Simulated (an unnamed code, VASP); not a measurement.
# One calculation of AlNi3, two programs

Contents of INCAR:

```
SYSTEM = AlNi3
  PREC = Accurate
  ENCUT = 520
  EDIFF = 1E-6
  ISMEAR = 0
  SIGMA = 0.15
  LREAL = .FALSE.
  LASPH = .TRUE.
  NELM = 60
  ALGO = Fast
  ISIF = 2
  LWAVE = .FALSE.
  LCHARG = .FALSE.
  GGA = PS
  NBANDS = 24
```

The input KPOINTS:

```
regular mesh
0
G
  14 14 14
  0 0 0
```

File POSCAR:

```
AlNi3
1.0
   -0.3350364104      2.6851235392      2.6851235392
    2.6851235392     -0.3350364104      2.6851235392
    2.6851235392      2.6851235392     -0.3350364104
Al Ni
1 3
Direct
    0.5000000000      0.5000000000      0.5000000000
    0.2500000000      0.2500000000      0.2500000000
    0.0000000000      0.0000000000      0.0000000000
    0.7500000000      0.7500000000      0.7500000000
```

Input for the unnamed code:

```yaml
crystal:
  lattice:
    - [-0.3350364104, 2.6851235392, 2.6851235392]
    - [2.6851235392, -0.3350364104, 2.6851235392]
    - [2.6851235392, 2.6851235392, -0.3350364104]
  atoms:
    - { symbol: Al, position: [0.5, 0.5, 0.5] }
    - { symbol: Ni, position: [0.25, 0.25, 0.25] }
    - { symbol: Ni, position: [0.0, 0.0, 0.0] }
    - { symbol: Ni, position: [0.75, 0.75, 0.75] }
basis:
  ecutwfc: 520.0
kpoints:
  mp_grid: { grid: [14, 14, 14] }
hamiltonian:
  xc: pbesol
  pseudopotentials: { kind: paw, paw: { folder: soft_1 } }
scf:
  occupations: { method: gaussian, width: 0.15 }
output:
  forces: true
  stress: true
  eigenvalues: true
```

Alike in both runs: task single point; functional PBEsol; k mesh 14 × 14 × 14; occupations gaussian, width 0.15 eV; no spin polarisation.

```csv
,VASP,unnamed code
version,VASP 6.6.1,unnamed code
potentials or method,"VASP PAW PBE potentials, release 64 (Al, Ni)","scalar-relativistic, plane waves, PAW"
plane-wave cutoff (eV),520,520
valence electrons in the cell,33,57
```

```tsv
	VASP	unnamed code	unnamed code less VASP
gap on the k mesh at the Fermi level (eV)	none	none	-
pressure (GPa)	0.1	0.0	-0.10
traceless stress, the component that is largest in VASP (GPa)	21.66	21.80	+0.133
rms of the force components (eV/Å)	0.110	0.123	+0.0137
```

VASP's potentials were made for PBE, not for PBEsol, and the unnamed code warns of the same on its side. Atom by atom the forces differ by 0.014 eV/Å (rms over components). A gap of «none» marks a metal or a gap that the smearing closes. VASP's potentials hold 33 valence electrons a cell and the unnamed code's 57, so a difference there can come from the potentials and not from the codes.

How long it took:

|  | unnamed code | VASP |
| --- | --- | --- |
| wall time | 7.7 s | not given |
| run on | 4 threads | 1 core |
| processor | AMD EPYC 7R43 (Zen 3) | virtual AMD Turin |
| launch command | `dft run input.yaml --threads 4 --pin off --max-ram 8192MiB --backend cpu --events-out ev --progress --plain --runs-dir out` | `mpirun -np 1 vasp_std > vasp.out` |

Each run was timed once on a host shared with other jobs, which can slow it. A run may also have computed things that aren't shown. The unnamed code was a development build. These times show the scale of the cost.
